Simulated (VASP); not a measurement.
# TiAl3 (I4/mmm) in VASP: single point with PBE

Aim: the single point of TiAl3 with PBE.

Everything below comes from runs of VASP 6.6.1. Logs are shortened: lines on timing, memory, paths and dates and some standing lists are left out, and cuts for length are marked.

**1. The cell of the first run**

It takes space group I4/mmm (No. 139, tetragonal). The conventional cell has a = 4.020 Å, b = 4.020 Å, c = 17.243 Å, α = 90.00°, β = 90.00°, γ = 90.00°. Ti (site symmetry 4mm) has 12 Al at 2.84 to 3.03 Å within 3.7 Å. Al (site symmetry mmm) has 8 Al at 2.84 to 2.94 Å and 4 Ti at 2.87 Å within 3.7 Å. Al (site symmetry -4m2) has 8 Al at 2.84 to 2.96 Å and 4 Ti at 3.03 Å within 3.7 Å. Al (site symmetry 4mm) has 4 Ti at 2.84 Å and 8 Al at 2.94 to 2.96 Å within 3.7 Å.

**2. Single point, PBE (17.41 Å³/atom)**

File INCAR:

```
PREC     = Accurate       # precision mode
ENCUT    = 550            # plane-wave cutoff, eV
EDIFF    = 1E-6           # SCF threshold, eV
ISMEAR   = 0              # smearing method
SIGMA    = 0.1            # smearing width, eV
LREAL    = False          # projectors in reciprocal space
LASPH    = True           # aspherical terms in the spheres
NELM     = 120            # most SCF steps
ALGO     = Normal         # electronic algorithm
ISIF     = 2              # what is computed and relaxed
LWAVE    = False          # write WAVECAR
LCHARG   = False          # write CHGCAR
GGA      = PE             # functional
NBANDS   = 31             # bands
GGA_COMPAT= False        
KPAR     = 8
```

File KPOINTS:

```
regular mesh
0
Gamma
  12 12 12
```

File POSCAR:

```
TiAl3
1.0
   -2.0097805632      2.0097805632      8.6215885170
    2.0097805632     -2.0097805632      8.6215885170
    2.0097805632      2.0097805632     -8.6215885170
Ti Al
2 6
Direct
    0.1186683844      0.1186683844      0.0000000000
    0.8813316156      0.8813316156      0.0000000000
    0.5000000000      0.0000000000      0.5000000000
    0.0000000000      0.5000000000      0.5000000000
    0.7500000000      0.2500000000      0.5000000000
    0.6242146248      0.6242146248      0.0000000000
    0.2500000000      0.7500000000      0.5000000000
    0.3757853752      0.3757853752      0.0000000000
```

Potentials or basis: VASP PAW PBE potentials, release 64 (Ti_sv, Al).

Launch:

```
$ cat potpaw_PBE.64/Ti_sv/POTCAR potpaw_PBE.64/Al/POTCAR > POTCAR
$ mpirun -np 8 vasp_std > vasp.out
```

OUTCAR:

```text
PREC = Accurate
   ENCUT = 550
   EDIFF = 1E-6
   ISMEAR = 0
   LREAL = False
   LASPH = True
   NELM = 120
   ISIF = 2
   GGA = PE

 ion  position               nearest neighbor table
   1  0.119  0.119  0.000-   6 2.84   6 2.84   6 2.84   6 2.84   4 2.87   3 2.87   4 2.87   3 2.87
                             7 3.03   5 3.03   5 3.03   7 3.03
   2  0.881  0.881  0.000-   8 2.84   8 2.84   8 2.84   8 2.84   4 2.87   3 2.87   3 2.87   4 2.87
                             7 3.03   5 3.03   7 3.03   5 3.03
   3  0.500  0.000  0.500-   4 2.84   4 2.84   4 2.84   4 2.84   1 2.87   2 2.87   2 2.87   1 2.87
                             8 2.94   6 2.94   6 2.94   8 2.94
   4  0.000  0.500  0.500-   3 2.84   3 2.84   3 2.84   3 2.84   1 2.87   2 2.87   1 2.87   2 2.87
                             8 2.94   6 2.94   6 2.94   8 2.94
   5  0.750  0.250  0.500-   7 2.84   7 2.84   7 2.84   7 2.84   8 2.96   6 2.96   8 2.96   6 2.96
                             1 3.03   2 3.03   1 3.03   2 3.03
   6  0.624  0.624  0.000-   1 2.84   1 2.84   1 2.84   1 2.84   4 2.94   3 2.94   4 2.94   3 2.94
                             7 2.96   5 2.96   7 2.96   5 2.96
   7  0.250  0.750  0.500-   5 2.84   5 2.84   5 2.84   5 2.84   8 2.96   6 2.96   6 2.96   8 2.96
                             1 3.03   2 3.03   1 3.03   2 3.03
   8  0.376  0.376  0.000-   2 2.84   2 2.84   2 2.84   2 2.84   3 2.94   4 2.94   3 2.94   4 2.94
                             7 2.96   5 2.96   7 2.96   5 2.96

  LATTYP: Found a body centered tetragonal cell.
 ALAT       =     4.0195611264
 C/A-ratio  =     4.2898158510

  Lattice vectors:

 A1 = (  -2.0097805632,   2.0097805632,   8.6215885170)
 A2 = (   2.0097805632,  -2.0097805632,   8.6215885170)
 A3 = (   2.0097805632,   2.0097805632,  -8.6215885170)

Analysis of symmetry for initial positions (statically):
=====================================================================
 Subroutine PRICEL returns:
 Original cell was already a primitive cell.

 Routine SETGRP: Setting up the symmetry group for a
 body centered tetragonal supercell.

 Subroutine GETGRP returns: Found 16 space group operations
 (whereof 16 operations were pure point group operations)
 out of a pool of 16 trial point group operations.

The static configuration has the point symmetry D_4h.

Analysis of symmetry for dynamics (positions and initial velocities):
=====================================================================
 Subroutine PRICEL returns:
 Original cell was already a primitive cell.

 Routine SETGRP: Setting up the symmetry group for a
 body centered tetragonal supercell.

 Subroutine GETGRP returns: Found 16 space group operations
 (whereof 16 operations were pure point group operations)
 out of a pool of 16 trial point group operations.

The dynamic configuration has the point symmetry D_4h.

 Subroutine INISYM returns: Found 16 space group operations
 (whereof 16 operations are pure point group operations),
 and found     1 'primitive' translations

----------------------------------------------------------------------------------------

                                     Primitive cell

  volume of cell :     139.2979

  direct lattice vectors                    reciprocal lattice vectors
    -2.009780563  2.009780563  8.621588517     0.000000000  0.248783379  0.057993953
     2.009780563 -2.009780563  8.621588517     0.248783379  0.000000000  0.057993953
     2.009780563  2.009780563 -8.621588517     0.248783379  0.248783379  0.000000000

  length of vectors
     9.078007732  9.078007732  9.078007732     0.255453456  0.255453456  0.351832829

  position of ions in fractional coordinates (direct lattice)
     0.118668384  0.118668384  0.000000000
     0.881331616  0.881331616  0.000000000
     0.500000000  0.000000000  0.500000000
     0.000000000  0.500000000  0.500000000
     0.750000000  0.250000000  0.500000000
     0.624214625  0.624214625  0.000000000
     0.250000000  0.750000000  0.500000000
     0.375785375  0.375785375  0.000000000

  ion indices of the primitive-cell ions
   primitive index   ion index
                 1           1
                 2           2
                 3           3
                 4           4
                 5           5
                 6           6
                 7           7
                 8           8

----------------------------------------------------------------------------------------

 KPOINTS: regular mesh

Automatic generation of k-mesh.
 Grid dimensions read from file:
 generate k-points for:   12   12   12

 Generating k-lattice:

  Cartesian coordinates                     Fractional coordinates (reciprocal lattice)
     0.000000000  0.020731948  0.004832829     0.083333333  0.000000000  0.000000000
     0.020731948  0.000000000  0.004832829     0.000000000  0.083333333  0.000000000
     0.020731948  0.020731948  0.000000000     0.000000000  0.000000000  0.083333333

  Length of vectors
     0.021287788  0.021287788  0.029319402

  Shift w.r.t. Gamma in fractional coordinates (k-lattice)
     0.000000000  0.000000000  0.000000000

 Subroutine IBZKPT returns following result:
 ===========================================

 Found    163 irreducible k-points:

 Following reciprocal coordinates:
            Coordinates               Weight
  0.000000  0.000000  0.000000      1.000000
  0.083333 -0.000000  0.000000      8.000000
  0.166667 -0.000000  0.000000      8.000000
  0.250000 -0.000000  0.000000      8.000000
  0.333333 -0.000000  0.000000      8.000000
  0.416667 -0.000000  0.000000      8.000000
[... 16 lines left out ...]
  0.500000  0.166667  0.000000     16.000000
 -0.416667  0.166667 -0.000000     16.000000
 [... further k-points ...]
   k-points           NKPTS =    163   k-points in BZ     NKDIM =    163   number of bands    NBANDS=     31
   number of dos      NEDOS =    301   number of ions     NIONS =      8
   total plane-waves  NPLWV = 343000
   dimension x,y,z NGX =    70 NGY =   70 NGZ =   70
   dimension x,y,z NGXF=   140 NGYF=  140 NGZF=  140
   ions per type =               2   6
   NGX,Y,Z   is equivalent  to a cutoff of  12.82, 12.82, 12.82 a.u.
   NGXF,Y,Z  is equivalent  to a cutoff of  25.64, 25.64, 25.64 a.u.
 SYSTEM =  unknown system
   PREC   = accura    normal or accurate (medium, high low for compatibility)
   ISTART =      0    job   : 0-new  1-cont  2-samecut
   ICHARG =      2    charge: 1-file 2-atom 10-const
   ISPIN  =      1    spin polarized calculation?
   LNONCOLLINEAR =      F non collinear calculations
   LSORBIT =      F    spin-orbit coupling
   LASPH  =      T    aspherical Exc in radial PAW
   ENCUT  =  550.0 eV  40.42 Ry    6.36 a.u.  17.36 17.36 17.36*2*pi/ulx,y,z
   NELM   =    120;   NELMIN=  2; NELMDL= -5     # of ELM steps
   EDIFF  = 0.1E-05   stopping-criterion for ELM
   LREAL  =      F    real-space projection
   EDIFFG = 0.1E-04   stopping-criterion for IOM
   NSW    =      0    number of steps for IOM
   IBRION =     -1    ionic relax: 0-MD 1-quasi-New 2-CG
   NFREE  =      0    steps in history (QN), initial steepest desc. (CG)
   ISIF   =      2    stress and relaxation
   ISYM   =      2    0-nonsym 1-usesym 2-fastsym
   POTIM  = 0.5000    time-step for ionic-motion
   TEBEG  =    0.0;   TEEND  =   0.0 temperature during run
   PSTRESS=    0.0 pullay stress
   NELECT =      42.0000    total number of electrons
   NUPDOWN=      -1.0000    fix difference up-down
   EMIN   =  10.00;   EMAX   =-10.00  energy-range for DOS
   EFERMI =   0.00;   METHOD = LEGACY
   ISMEAR =     0;   SIGMA  =   0.10  broadening in eV -4-tet -1-fermi 0-gaus
   EFERMI_NEDOS =   21; number of points for ismear=-14 and -15
   IALGO  =     38    algorithm
   IMIX   =      4    mixing-type and parameters
     AMIX     =   0.40;   BMIX     =  1.00
     AMIX_MAG =   1.60;   BMIX_MAG =  1.00
  volume/ion in A,a.u.               =      17.41       117.50
  Fermi-wavevector in a.u.,A,eV,Ry     =   1.097766  2.074477 16.396245  1.205090
  Thomas-Fermi vector in A             =   2.234132
   LORBIT       =      0    0 simple, 1 ext, 2 COOP (PROOUT), +10 PAW based schemes
   GGA     = PE    functional components
   LHFCALC =     F    Hartree Fock is set to
   AEXX    =    0.0000 exact exchange contribution
   IVDW    =     0    specifies the selected vdW correction
   LEPSILON=     F    determine dielectric tensor
   LRPA    =     F    only Hartree local field effects (RPA)
 non-spin polarized calculation
 Gauss-broadening in eV      SIGMA  =   0.10
  energy-cutoff  :      550.00
  volume of cell :      139.30
 maximum number of plane-waves:      4121
 NGX is ok and might be reduce to    70

 number of electron      42.0000000 magnetization

 Free energy of the ion-electron system (eV)
  ---------------------------------------------------
  ext. energy  EPLUGINS =         0.00000000
  ---------------------------------------------------
  free energy    TOTEN  =       -41.01905335 eV

  energy without entropy =      -41.00462896  energy(sigma->0) =      -41.01184116

 E-fermi :   7.6406     XC(G=0): -10.3658

 val. band max:        7.6384449752   @ k =   0.2500  -0.0000   0.0000
 cond. band min:       7.6414666411   @ k =  -0.1667  -0.1667   0.1667
 fundamental gap:      0.0030216659
 Fermi energy:         7.6405715462

 k-point     1 :       0.0000    0.0000    0.0000
  band No.  band energies     occupation
      1     -49.3756      2.00000
      2     -49.3753      2.00000
      3     -25.6563      2.00000
      4     -25.6563      2.00000
      5     -25.6560      2.00000
      6     -25.6560      2.00000
[... 23 lines left out ...]
     30      10.1733      0.00000
     31      11.0087      0.00000

 k-point     2 :       0.0833   -0.0000    0.0000
  band No.  band energies     occupation
      1     -49.3755      2.00000
      2     -49.3753      2.00000
      3     -25.6573      2.00000
      4     -25.6569      2.00000
      5     -25.6563      2.00000
      6     -25.6559      2.00000
[... 740 lines left out ...]
 k-point    24 :      -0.4167    0.1667   -0.0000
  band No.  band energies     occupation
      1     -49.3749      2.00000
      2     -49.3747      2.00000
      3     -25.6694      2.00000
      4     -25.6687      2.00000
      5     -25.6588      2.00000
      6     -25.6583      2.00000
[... 23 lines left out ...]
     30      10.1729      0.00000
     31      10.6126      0.00000

 [... further k-points ...]

------------------------ aborting loop because EDIFF is reached ----------------------------------------

  FORCE on cell =-STRESS in cart. coord.  units (eV):
  Direction    XX          YY          ZZ          XY          YZ          ZX
  --------------------------------------------------------------------------------------
  -------------------------------------------------------------------------------------
  Total       -7.2224676     -7.2224676     -7.1938883      0.0000000     -0.0000000      0.0000000
  in kB      -83.0714167    -83.0714167    -82.7427035      0.0000000     -0.0000000      0.0000000
  external PRESSURE =     -82.9618456 kB  Pullay stress =       0.0000000 kB

 VOLUME and BASIS-vectors are now :
 -----------------------------------------------------------------------------
  energy-cutoff  :      550.00
  volume of cell :      139.30
      direct lattice vectors                 reciprocal lattice vectors
    -2.009780563  2.009780563  8.621588517     0.000000000  0.248783379  0.057993953
     2.009780563 -2.009780563  8.621588517     0.248783379  0.000000000  0.057993953
     2.009780563  2.009780563 -8.621588517     0.248783379  0.248783379  0.000000000

 POSITION                                       TOTAL-FORCE (eV/Angst)
 -----------------------------------------------------------------------------------
      0.00000      0.00000      2.04622        -0.000000     -0.000000      0.005032
      0.00000      0.00000     15.19696        -0.000000     -0.000000     -0.005032
      0.00000      2.00978      0.00000         0.000000      0.000000     -0.000000
      2.00978      0.00000      0.00000         0.000000      0.000000     -0.000000
     -0.00000      2.00978      4.31079         0.000000      0.000000     -0.000000
      0.00000      0.00000     10.76344         0.000000      0.000000     -0.002694
      2.00978     -0.00000      4.31079         0.000000      0.000000     -0.000000
      0.00000      0.00000      6.47973         0.000000      0.000000      0.002694
 -----------------------------------------------------------------------------------
    total drift:                                0.000000      0.000000     -0.000000

  FREE ENERGIE OF THE ION-ELECTRON SYSTEM (eV)
  ---------------------------------------------------
  free  energy   TOTEN  =       -41.0190533491 eV

  energy  without entropy=      -41.0046289632  energy(sigma->0) =      -41.01184116
```

Run time: 8.5 min. Hardware: 8 MPI ranks of Intel Xeon Platinum 8375C at 2.90GHz (Ice Lake), shared host; peak memory 1.1 GiB.

What came out:

| Property | Result |
| --- | --- |
| Free energy | -41.0191 eV |
| Pressure | -8.3 GPa |
| Largest force | 0.005 eV/Å |
| Band gap on the k mesh | zero (bands 21 and 22 overlap by 1.55 eV) |

Forces in eV/Å, atoms in the order of the input:
```
Ti   0.000  0.000  0.005
Ti   0.000  0.000 -0.005
Al   0.000  0.000  0.000
Al   0.000  0.000  0.000
Al   0.000  0.000  0.000
Al   0.000  0.000 -0.003
Al   0.000  0.000  0.000
Al   0.000  0.000  0.003
```

Levels at points of the mesh, in eV from the Fermi level:
| k point | band 19 | band 20 | band 21 | band 22 | band 23 | band 24 |
| --- | --- | --- | --- | --- | --- | --- |
| (0.00, 0.00, 0.00) | -1.37 | 0.06 | 0.42 | 0.56 | 0.62 | 0.62 |
| (0.50, 0.00, 0.00) | -0.97 | -0.53 | 0.22 | 0.74 | 1.15 | 1.17 |
| (0.50, 0.50, 0.00) | -2.03 | -1.97 | -1.08 | -0.86 | 0.55 | 1.12 |
| (0.50, 0.50, 0.50) | -1.08 | 0.20 | 0.36 | 0.36 | 0.47 | 0.51 |

Caveat: the cell stands under tension.
